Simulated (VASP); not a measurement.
## NaY: single point with PBE

Crystal: NaY.

```
Na Y
1.0
     5.20325    0.00000    0.00000
     0.00000    3.44333    0.00000
     0.00000    0.00000    5.31256
Na Y
2 2
Direct
  0.75000 0.00000 0.68700
  0.25000 0.00000 0.31300
  0.75000 0.50000 0.18800
  0.25000 0.50000 0.81200
```

* Program: VASP 6.6.1
* Task: single point
* Functional: PBE
* Potentials or basis: VASP PAW PBE potentials, release 64 (Na_pv, Y_sv)
* Cutoff: 520 eV
* k mesh: 4 × 6 × 4
* Occupations: gaussian, width 0.1 eV
* Spin: no spin polarisation

- Pressure: 12.3 GPa
- Largest force: 0.106 eV/Å
- Band gap on the k mesh: zero (bands 18 and 19 overlap by 0.67 eV)

Forces in eV/Å, atoms in the order of the input:
```
Na   0.000  0.000 -0.034
Na   0.000  0.000  0.034
Y    0.000  0.000  0.106
Y    0.000  0.000 -0.106
```

Stress tensor (GPa, compression positive):
```
13.02  0.00  0.00
 0.00 10.65  0.00
 0.00  0.00 13.23
```

Levels at points of the mesh, in eV from the Fermi level:
| k point | band 16 | band 17 | band 18 | band 19 | band 20 | band 21 |
| --- | --- | --- | --- | --- | --- | --- |
| (0.00, 0.00, 0.00) | -1.49 | -0.53 | -0.51 | -0.28 | 0.93 | 1.32 |
| (0.50, 0.00, 0.00) | -3.08 | -0.57 | -0.57 | 0.46 | 0.46 | 1.74 |
| (0.00, 0.50, 0.00) | -0.86 | -0.67 | -0.59 | -0.35 | 0.60 | 1.11 |
| (0.50, 0.50, 0.00) | -1.09 | -0.38 | -0.38 | 0.21 | 0.21 | 0.95 |
| (0.00, 0.00, 0.50) | -2.99 | -0.33 | -0.20 | 0.33 | 0.36 | 0.70 |
| (0.50, 0.00, 0.50) | -2.41 | -1.20 | -1.20 | 0.34 | 0.34 | 1.66 |
| (0.00, 0.50, 0.50) | -0.78 | -0.62 | -0.50 | -0.26 | 0.95 | 1.04 |
| (0.50, 0.50, 0.50) | -1.56 | -0.22 | -0.22 | 1.11 | 1.11 | 1.59 |

Run time: 2.9 min on 1 thread of Intel Xeon 8259CL (shared host), peak memory 0.25 GiB.

Caveat: the cell stands under pressure.
